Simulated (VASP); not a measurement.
# AgRh (Pm) in VASP: notebook

Runs on AgRh. Level: PBEsol. Tasks: single point.

Program: VASP 6.6.1. These are calculated values, not measurements. Logs are shortened: lines on timing, memory, paths and dates and some standing lists are left out, and cuts for length are marked.

## 1. The cell of the first run

It takes space group Pm (No. 6, monoclinic). Conventional cell: a = 2.760 Å, b = 4.809 Å, c = 2.778 Å, α = 90.00°, β = 119.35°, γ = 90.00°. Ag (site symmetry m) has 6 Ag at 2.76 to 2.80 Å and 6 Rh at 2.88 to 2.90 Å within 3.6 Å. Rh (site symmetry m) has 6 Rh at 2.76 to 2.80 Å and 6 Ag at 2.88 to 2.90 Å within 3.6 Å.

## 2. Single point, PBEsol

The input, INCAR:

```
SYSTEM = AgRh
PREC = Accurate
ENCUT = 520
EDIFF = 1E-6
ISMEAR = -1
SIGMA = 0.1
LREAL = .False.
LASPH = .True.
NELM = 80
ALGO = Normal
ISIF = 2
LWAVE = .False.
LCHARG = .False.
GGA = PS
NBANDS = 20
```

The input, KPOINTS:

```
regular mesh
0
Gamma
  14 14 7
  0 0 0
```

The input, POSCAR:

```
AgRh
1.0
    2.7775880000     -0.0208319100      0.0000000000
   -1.4068349650      2.4158779550      0.0000000000
    0.0000000000      0.0000000000      4.8086020000
Ag Rh
1 1
Direct
    0.0000000000      0.0000000000      0.5000000000
    0.6666666667      0.3333333333      0.0000000000
```

Potentials or basis: VASP PAW PBE potentials, release 64 (Ag, Rh_pv).

Command:

```
cat potpaw_PBE.64/Ag/POTCAR potpaw_PBE.64/Rh_pv/POTCAR > POTCAR
mpirun -np 1 vasp_std > vasp.out
```

OUTCAR:

```text
SYSTEM = AgRh
   PREC = Accurate
   ENCUT = 520
   EDIFF = 1E-6
   ISMEAR = -1
   LREAL = .False.
   LASPH = .True.
   NELM = 80
   ISIF = 2
   GGA = PS

 ion  position               nearest neighbor table
   1  0.000  0.000  0.500-   2 2.88   2 2.88   2 2.89   2 2.89   2 2.90   2 2.90
   2  0.667  0.333  0.000-   1 2.88   1 2.88   1 2.89   1 2.89   1 2.90   1 2.90

  LATTYP: Found a simple monoclinic cell.
 ALAT       =     2.7595668937
 B/A-ratio  =     1.7425205423
 C/A-ratio  =     1.0065587194
 COS(beta)  =    -0.4902045126

  Lattice vectors:

 A1 = (   1.3707530350,   2.3950460450,   0.0000000000)
 A2 = (   0.0000000000,   0.0000000000,  -4.8086020000)
 A3 = (  -2.7775880000,   0.0208319100,   0.0000000000)

Analysis of symmetry for initial positions (statically):
=====================================================================
 Subroutine PRICEL returns:
 Original cell was already a primitive cell.

 Routine SETGRP: Setting up the symmetry group for a
 simple monoclinic supercell.

 Subroutine GETGRP returns: Found  2 space group operations
 (whereof  2 operations were pure point group operations)
 out of a pool of  4 trial point group operations.

The static configuration has the point symmetry C_1h.

Analysis of symmetry for dynamics (positions and initial velocities):
=====================================================================
 Subroutine PRICEL returns:
 Original cell was already a primitive cell.

 Routine SETGRP: Setting up the symmetry group for a
 simple monoclinic supercell.

 Subroutine GETGRP returns: Found  2 space group operations
 (whereof  2 operations were pure point group operations)
 out of a pool of  4 trial point group operations.

The dynamic configuration has the point symmetry C_1h.

 Subroutine INISYM returns: Found  2 space group operations
 (whereof  2 operations are pure point group operations),
 and found     1 'primitive' translations

----------------------------------------------------------------------------------------

                                     Primitive cell

  volume of cell :      32.1263

  direct lattice vectors                    reciprocal lattice vectors
     2.777588000 -0.020831910  0.000000000     0.361603889  0.210572307  0.000000000
    -1.406834965  2.415877955  0.000000000     0.003118080  0.415743942  0.000000000
     0.000000000  0.000000000  4.808602000     0.000000000  0.000000000  0.207960651

  length of vectors
     2.777666119  2.795648567  4.808602000     0.418447212  0.415755634  0.207960651

  position of ions in fractional coordinates (direct lattice)
     0.000000000  0.000000000  0.500000000
     0.666666667  0.333333333  0.000000000

  ion indices of the primitive-cell ions
   primitive index   ion index
                 1           1
                 2           2

----------------------------------------------------------------------------------------

 KPOINTS: regular mesh

Automatic generation of k-mesh.
 Grid dimensions read from file:
 generate k-points for:   14   14    7

 Generating k-lattice:

  Cartesian coordinates                     Fractional coordinates (reciprocal lattice)
     0.025828849  0.015040879  0.000000000     0.071428571  0.000000000  0.000000000
     0.000222720  0.029695996  0.000000000    -0.000000000  0.071428571  0.000000000
     0.000000000  0.000000000  0.029708664     0.000000000  0.000000000  0.142857143

  Length of vectors
     0.029889087  0.029696831  0.029708664

  Shift w.r.t. Gamma in fractional coordinates (k-lattice)
     0.000000000  0.000000000  0.000000000

 Subroutine IBZKPT returns following result:
 ===========================================

 Found    400 irreducible k-points:

 Following reciprocal coordinates:
            Coordinates               Weight
  0.000000  0.000000  0.000000      1.000000
  0.071429  0.000000  0.000000      2.000000
  0.142857  0.000000  0.000000      2.000000
  0.214286  0.000000  0.000000      2.000000
  0.285714  0.000000  0.000000      2.000000
  0.357143  0.000000  0.000000      2.000000
[... 16 lines left out ...]
 -0.000000  0.142857  0.000000      2.000000
  0.071429  0.142857  0.000000      2.000000
 [... further k-points ...]
   k-points           NKPTS =    400   k-points in BZ     NKDIM =    400   number of bands    NBANDS=     20
   number of dos      NEDOS =    301   number of ions     NIONS =      2
   total plane-waves  NPLWV =  20736
   dimension x,y,z NGX =    24 NGY =   24 NGZ =   36
   dimension x,y,z NGXF=    48 NGYF=   48 NGZF=   72
   ions per type =               1   1
   NGX,Y,Z   is equivalent  to a cutoff of  14.36, 14.27, 12.45 a.u.
   NGXF,Y,Z  is equivalent  to a cutoff of  28.73, 28.54, 24.89 a.u.
 SYSTEM =  AgRh
   PREC   = accura    normal or accurate (medium, high low for compatibility)
   ISTART =      0    job   : 0-new  1-cont  2-samecut
   ICHARG =      2    charge: 1-file 2-atom 10-const
   ISPIN  =      1    spin polarized calculation?
   LNONCOLLINEAR =      F non collinear calculations
   LSORBIT =      F    spin-orbit coupling
   LASPH  =      T    aspherical Exc in radial PAW
   ENCUT  =  520.0 eV  38.22 Ry    6.18 a.u.   5.16  5.20  8.94*2*pi/ulx,y,z
   NELM   =     80;   NELMIN=  2; NELMDL= -5     # of ELM steps
   EDIFF  = 0.1E-05   stopping-criterion for ELM
   LREAL  =      F    real-space projection
   EDIFFG = 0.1E-04   stopping-criterion for IOM
   NSW    =      0    number of steps for IOM
   IBRION =     -1    ionic relax: 0-MD 1-quasi-New 2-CG
   NFREE  =      0    steps in history (QN), initial steepest desc. (CG)
   ISIF   =      2    stress and relaxation
   ISYM   =      2    0-nonsym 1-usesym 2-fastsym
   POTIM  = 0.5000    time-step for ionic-motion
   TEBEG  =    0.0;   TEEND  =   0.0 temperature during run
   PSTRESS=    0.0 pullay stress
   NELECT =      26.0000    total number of electrons
   NUPDOWN=      -1.0000    fix difference up-down
   EMIN   =  10.00;   EMAX   =-10.00  energy-range for DOS
   EFERMI =   0.00;   METHOD = LEGACY
   ISMEAR =    -1;   SIGMA  =   0.10  broadening in eV -4-tet -1-fermi 0-gaus
   EFERMI_NEDOS =   21; number of points for ismear=-14 and -15
   IALGO  =     38    algorithm
   IMIX   =      4    mixing-type and parameters
     AMIX     =   0.40;   BMIX     =  1.00
     AMIX_MAG =   1.60;   BMIX_MAG =  1.00
  volume/ion in A,a.u.               =      16.06       108.40
  Fermi-wavevector in a.u.,A,eV,Ry     =   1.525618  2.882999 31.667685  2.327509
  Thomas-Fermi vector in A             =   2.633763
   LORBIT       =      0    0 simple, 1 ext, 2 COOP (PROOUT), +10 PAW based schemes
   GGA     = PS    functional components
   LHFCALC =     F    Hartree Fock is set to
   AEXX    =    0.0000 exact exchange contribution
   IVDW    =     0    specifies the selected vdW correction
   LEPSILON=     F    determine dielectric tensor
   LRPA    =     F    only Hartree local field effects (RPA)
 non-spin polarized calculation
  energy-cutoff  :      520.00
  volume of cell :       32.13
 maximum number of plane-waves:       884
 NGX is ok and might be reduce to    24
   NGX = 11   NGY = 11   NGZ = 17

 number of electron      25.9999997 magnetization

 Free energy of the ion-electron system (eV)
  ---------------------------------------------------
  ext. energy  EPLUGINS =         0.00000000
  ---------------------------------------------------
  free energy    TOTEN  =       -10.86637641 eV

  energy without entropy =      -10.77401984  energy(sigma->0) =      -10.82019812

 E-fermi :   8.6860     XC(G=0): -12.9884

 val. band max:        8.6859860900   @ k =   0.4286   0.2143   0.4286
 cond. band min:       8.6862284447   @ k =   0.1429   0.0714   0.0000
 fundamental gap:      0.0002423547
 Fermi energy:         8.6860250570

 k-point     1 :       0.0000    0.0000    0.0000
  band No.  band energies     occupation
      1     -36.9652      2.00000
      2     -36.9563      2.00000
      3     -36.9391      2.00000
      4       1.4238      2.00000
      5       2.9200      2.00000
      6       4.3422      2.00000
[... 12 lines left out ...]
     19      27.4060      0.00000
     20      29.6966      0.00000

 k-point     2 :       0.0714    0.0000    0.0000
  band No.  band energies     occupation
      1     -36.9856      2.00000
      2     -36.9619      2.00000
      3     -36.9364      2.00000
      4       1.5883      2.00000
      5       3.0206      2.00000
      6       4.3908      2.00000
[... 12 lines left out ...]
     19      27.2000      0.00000
     20      28.6089      0.00000

 k-point     3 :       0.1429    0.0000    0.0000
  band No.  band energies     occupation
      1     -37.0435      2.00000
      2     -36.9765      2.00000
      3     -36.9286      2.00000
      4       2.0547      2.00000
      5       3.2759      2.00000
      6       4.2629      2.00000
[... 12 lines left out ...]
     19      26.6357      0.00000
     20      26.8983      0.00000

 k-point     4 :       0.2143    0.0000    0.0000
  band No.  band energies     occupation
      1     -37.1267      2.00000
      2     -36.9974      2.00000
      3     -36.9173      2.00000
      4       2.6912      2.00000
      5       3.5106      2.00000
      6       4.2740      2.00000
[... 12 lines left out ...]
     19      26.3123      0.00000
     20      26.8566      0.00000

 k-point     5 :       0.2857    0.0000    0.0000
  band No.  band energies     occupation
      1     -37.2181      2.00000
      2     -37.0205      2.00000
      3     -36.9047      2.00000
      4       3.0233      2.00000
      5       3.7102      2.00000
      6       4.0689      2.00000
[... 12 lines left out ...]
     19      24.6428      0.00000
     20      26.2564      0.00000

 k-point     6 :       0.3571    0.0000    0.0000
  band No.  band energies     occupation
      1     -37.2997      2.00000
      2     -37.0412      2.00000
      3     -36.8934      2.00000
      4       2.9099      2.00000
      5       3.7001      2.00000
      6       3.9295      2.00000
[... 12 lines left out ...]
     19      23.0757      0.00000
     20      23.8917      0.00000

 k-point     7 :       0.4286    0.0000    0.0000
  band No.  band energies     occupation
      1     -37.3558      2.00000
      2     -37.0555      2.00000
      3     -36.8855      2.00000
      4       2.7696      2.00000
      5       3.4688      2.00000
      6       3.9837      2.00000
[... 12 lines left out ...]
     19      21.5616      0.00000
     20      21.7150      0.00000
[... 277 lines left out ...]
 k-point    20 :      -0.2143    0.0714    0.0000
  band No.  band energies     occupation
      1     -37.0880      2.00000
      2     -36.9940      2.00000
      3     -36.9219      2.00000
      4       2.4734      2.00000
      5       3.4734      2.00000
      6       4.0970      2.00000
[... 12 lines left out ...]
     19      26.9333      0.00000
     20      27.3062      0.00000

 k-point    21 :      -0.1429    0.0714    0.0000
  band No.  band energies     occupation
      1     -37.0189      2.00000
      2     -36.9754      2.00000
      3     -36.9314      2.00000
      4       1.8980      2.00000
      5       3.1943      2.00000
      6       4.2268      2.00000
[... 12 lines left out ...]
     19      26.4630      0.00000
     20      28.1313      0.00000

 k-point    22 :      -0.0714    0.0714    0.0000
  band No.  band energies     occupation
      1     -36.9772      2.00000
      2     -36.9686      2.00000
      3     -36.9366      2.00000
      4       1.5831      2.00000
      5       3.0151      2.00000
      6       4.2881      2.00000
[... 12 lines left out ...]
     19      27.1047      0.00000
     20      28.8983      0.00000

 k-point    23 :      -0.0000    0.1429    0.0000
  band No.  band energies     occupation
      1     -37.0389      2.00000
      2     -36.9781      2.00000
      3     -36.9289      2.00000
      4       2.0444      2.00000
      5       3.2647      2.00000
      6       4.2134      2.00000
[... 12 lines left out ...]
     19      26.6325      0.00000
     20      27.0989      0.00000

 k-point    24 :       0.0714    0.1429    0.0000
  band No.  band energies     occupation
      1     -37.0943      2.00000
      2     -36.9890      2.00000
      3     -36.9217      2.00000
      4       2.4744      2.00000
      5       3.4671      2.00000
      6       4.1253      2.00000
[... 12 lines left out ...]
     19      26.9819      0.00000
     20      27.2162      0.00000

 [... further k-points ...]

------------------------ aborting loop because EDIFF is reached ----------------------------------------

  FORCE on cell =-STRESS in cart. coord.  units (eV):
  Direction    XX          YY          ZZ          XY          YZ          ZX
  --------------------------------------------------------------------------------------
  -------------------------------------------------------------------------------------
  Total       -2.0951244     -2.0888345     -2.1385489      0.2053831      0.0000000      0.0000000
  in kB     -104.4863738   -104.1726905   -106.6520087     10.2427037      0.0000000      0.0000000
  external PRESSURE =    -105.1036910 kB  Pullay stress =       0.0000000 kB

 VOLUME and BASIS-vectors are now :
 -----------------------------------------------------------------------------
  energy-cutoff  :      520.00
  volume of cell :       32.13
      direct lattice vectors                 reciprocal lattice vectors
     2.777588000 -0.020831910  0.000000000     0.361603889  0.210572307  0.000000000
    -1.406834965  2.415877955  0.000000000     0.003118080  0.415743942  0.000000000
     0.000000000  0.000000000  4.808602000     0.000000000  0.000000000  0.207960651

 POSITION                                       TOTAL-FORCE (eV/Angst)
 -----------------------------------------------------------------------------------
      0.00000      0.00000      2.40430        -0.014664     -0.000188      0.000000
      1.38278      0.79140      0.00000         0.014664      0.000188      0.000000
 -----------------------------------------------------------------------------------
    total drift:                                0.000162      0.000113     -0.000000

  FREE ENERGIE OF THE ION-ELECTRON SYSTEM (eV)
  ---------------------------------------------------
  free  energy   TOTEN  =       -10.8663764098 eV

  energy  without entropy=      -10.7740198357  energy(sigma->0) =      -10.82019812
```

It took 1.7 min on 1 thread of AMD EPYC 9R45 (Zen 5), shared host; peak memory 0.34 GiB.

Results:

```
Free energy            : -10.8664 eV
Pressure               : -10.5 GPa
Largest force          : 0.015 eV/Å
Band gap on the k mesh : zero (bands 13 and 14 overlap by 1.37 eV)
```

Forces in eV/Å, atoms in the order of the input:
```
Ag  -0.015  0.000  0.000
Rh   0.015  0.000  0.000
```

Stress tensor (GPa, compression positive):
```
-10.45   1.02   0.00
  1.02 -10.42   0.00
  0.00   0.00 -10.67
```

Levels at points of the mesh, in eV from the Fermi level:
| k point | band 10 | band 11 | band 12 | band 13 | band 14 | band 15 | band 16 | band 17 |
| --- | --- | --- | --- | --- | --- | --- | --- | --- |
| (0.00, 0.00, 0.00) | -3.07 | -1.93 | -1.73 | 0.08 | 0.09 | 0.12 | 5.27 | 16.56 |
| (0.50, 0.00, 0.00) | -2.17 | -1.61 | -0.15 | 1.10 | 1.86 | 4.01 | 8.43 | 8.67 |
| (0.00, 0.50, 0.00) | -2.19 | -1.65 | -0.12 | 1.08 | 1.79 | 3.94 | 8.32 | 8.58 |
| (0.50, 0.50, 0.00) | -2.21 | -1.69 | -0.09 | 1.06 | 1.72 | 3.86 | 8.22 | 8.50 |

Caveat: the cell stands under tension; the PAW data sets were made with another functional, which shifts forces and pressure a little.

## 3. Single point, PBEsol

The input, INCAR:

```
SYSTEM = AgRh
PREC     = Accurate       ! precision mode
ENCUT    = 520            ! plane-wave cutoff, eV
EDIFF    = 1E-6           ! SCF threshold, eV
ISMEAR   = -1             ! smearing method
SIGMA    = 0.1            ! smearing width, eV
LREAL    = .FALSE.        ! projectors in reciprocal space
LASPH    = .TRUE.         ! aspherical terms in the spheres
NELM     = 60             ! most SCF steps
ALGO     = Normal         ! electronic algorithm
ISIF     = 2              ! what is computed and relaxed
LWAVE    = .FALSE.        ! write WAVECAR
LCHARG   = .TRUE.         ! write CHGCAR
GGA      = PS             ! functional
LELF     = .TRUE.         ! ELF
LVHAR    = .TRUE.       
NBANDS   = 20             ! bands
```

The input, KPOINTS:

```
regular mesh
0
G
  14 14 7
  0 0 0
```

The input, POSCAR:

```
AgRh
1.0
    2.7775880000      0.0208319100      0.0000000000
   -1.3707530350      2.3950460450      0.0000000000
    0.0000000000      0.0000000000      4.8086020000
Ag Rh
1 1
Direct
    0.0000000000      0.0000000000      0.5000000000
    0.6666666667      0.3333333333      0.0000000000
```

Potentials or basis: VASP PAW PBE potentials, release 64 (Ag, Rh_pv).

Command:

```
cat potpaw_PBE.64/Ag/POTCAR potpaw_PBE.64/Rh_pv/POTCAR > POTCAR
mpirun -np 1 vasp_std > vasp.out
```

It took 1.9 min on 1 thread of AMD EPYC 9R45 (Zen 5), shared host; peak memory 0.34 GiB.

The run converged. Its results:

```yaml
Free_energy: -10.8664 eV
Pressure: -10.5 GPa
Largest_force: 0.015 eV/Å
Band_gap_on_the_k_mesh: zero (bands 13 and 14 overlap by 1.37 eV)
```

Forces on the atoms (eV/Å):
```
Ag   0.015  0.000  0.000
Rh  -0.015  0.000  0.000
```

Stress tensor (GPa, compression positive):
```
-10.45  -1.02   0.00
 -1.02 -10.42   0.00
  0.00   0.00 -10.67
```

Levels at points of the mesh, in eV from the Fermi level:
```csv
k point,band 11,band 12,band 13,band 14,band 15,band 16
"(0.00, 0.00, 0.00)",-1.93,-1.73,0.08,0.09,0.12,5.27
"(0.50, 0.00, 0.00)",-1.69,-0.09,1.06,1.72,3.86,8.22
"(0.00, 0.50, 0.00)",-1.65,-0.12,1.08,1.79,3.94,8.32
"(0.50, 0.50, 0.00)",-1.61,-0.15,1.10,1.86,4.01,8.43
```

Caveat: the cell stands under tension; the PAW data sets were made with another functional, which shifts forces and pressure a little.

## 4. Single point, PBEsol

The input, INCAR:

```
SYSTEM = AgRh
PREC = Accurate
ENCUT = 520
EDIFF = 1E-6
ISMEAR = -1
SIGMA = 0.1
LREAL = .FALSE.
LASPH = .TRUE.
NELM = 100
ALGO = Normal
ISIF = 2
LWAVE = .FALSE.
LCHARG = .FALSE.
GGA = PS
NBANDS = 20
```

The input, KPOINTS:

```
Automatic mesh
0
G
  14 14 7
  0 0 0
```

The input, POSCAR:

```
AgRh
1.0
    2.7775880000      0.0416638200      0.0000000000
   -1.3527120700      2.3846300900      0.0000000000
    0.0000000000      0.0000000000      4.8086020000
Ag Rh
1 1
Direct
    0.0000000000      0.0000000000      0.5000000000
    0.6666666667      0.3333333333      0.0000000000
```

Command:

```
cat potpaw_PBE.64/Ag/POTCAR potpaw_PBE.64/Rh_pv/POTCAR > POTCAR
mpirun -np 1 vasp_std > vasp.out
```

Run time: 98 s. Hardware: 1 thread of AMD EPYC 9R45 (Zen 5), shared host; peak memory 0.33 GiB.

It converged, with:

| Item | Value |
| --- | --- |
| Free energy | -10.8621 eV |
| Pressure | -10.4 GPa |
| Largest force | 0.030 eV/Å |
| Band gap on the k mesh | zero (bands 13 and 14 overlap by 1.42 eV) |

Forces on the atoms (eV/Å):
```
Ag   0.029 -0.001  0.000
Rh  -0.029  0.001  0.000
```

Stress tensor (GPa, compression positive):
```
-10.36  -2.05   0.00
 -2.05 -10.23   0.00
  0.00   0.00 -10.64
```

Levels at points of the mesh, in eV from the Fermi level:
```
           k point  band 10  band 11  band 12  band 13  band 14  band 15  band 16  band 17
(0.00, 0.00, 0.00)    -3.06    -2.04    -1.62     0.07     0.09     0.14     5.27    16.54
(0.50, 0.00, 0.00)    -2.22    -1.74    -0.06     1.03     1.64     3.79     8.11     8.42
(0.00, 0.50, 0.00)    -2.20    -1.65    -0.12     1.06     1.79     3.94     8.33     8.58
(0.50, 0.50, 0.00)    -2.16    -1.57    -0.18     1.13     1.93     4.08     8.54     8.75
```

Caveat: the cell stands under tension; the PAW data sets were made with another functional, which shifts forces and pressure a little.

## 5. Summary

```tsv
cell	gap on the mesh (eV)	pressure (GPa)	largest force (eV/Å)
a = 2.778, b = 2.796, c = 4.809 Å, angles 90.0, 90.0, 120.6°, 2 atoms	none	-10.5	0.01
a = 2.778, b = 2.760, c = 4.809 Å, angles 90.0, 90.0, 119.4°, 2 atoms	none	-10.5	0.01
a = 2.778, b = 2.742, c = 4.809 Å, angles 90.0, 90.0, 118.7°, 2 atoms	none	-10.4	0.03
```

Alike in all rows: task single point; level PBEsol; potentials or basis VASP PAW PBE potentials, release 64 (Ag, Rh_pv); no spin polarisation; k mesh 14 × 14 × 7; cutoff (eV) 520; smearing fermi-dirac 0.1 eV.

Caveats: the cell stands under tension; the PAW data sets were made with another functional, which shifts forces and pressure a little.

Absolute energies hang on the potentials; compare differences alone.
